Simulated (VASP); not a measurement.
Y, 2 atoms in the cell. Symmetry: P6_3/mmc, No. 194, hexagonal system. Conventional cell: a = 3.647 Å, b = 3.647 Å, c = 5.731 Å, α = 90.00°, β = 90.00°, γ = 120.00°. Y (site symmetry -6m2) has 12 Y at 3.56 to 3.65 Å within 4.7 Å. 

```yaml
Program: VASP 6.6.1
Task: relaxation of cell and atoms
Functional: r2SCAN
Potentials_or_basis: VASP PAW PBE potentials, release 64 (Y_sv)
Cutoff: 600 eV
k_mesh: 8 × 8 × 5
Occupations: fermi-dirac, width 0.05 eV
Spin: no spin polarisation
Target_pressure: 20 GPa
Dipole_correction: no
Further_INCAR_settings: ALGO = Normal; EDIFF = 1e-06; IBRION = 2; EDIFFG = -0.01; NSW = 60; ISIF = 3
```

Potentials or basis: VASP PAW PBE potentials, release 64 (Y_sv).

Run with:

```sh
$ cat potpaw_PBE.64/Y_sv/POTCAR > POTCAR
$ cp INCAR.step1 INCAR
$ mpirun -np 1 vasp_std > vasp.out
$ cp INCAR.step2 INCAR
$ mpirun -np 1 vasp_std > vasp.out
```

Hardware: 1 thread of Intel(R) Xeon(R) Platinum 8259CL CPU @ 2.50GHz (Skylake/Cascade Lake) (shared host).

Task: Estimate the wall time of this run.

Result: Run time: 15 min on 1 thread of Intel(R) Xeon(R) Platinum 8259CL CPU @ 2.50GHz (Skylake/Cascade Lake) (shared host), peak memory 0.26 GiB. Counts: k points 30, ion steps 7.
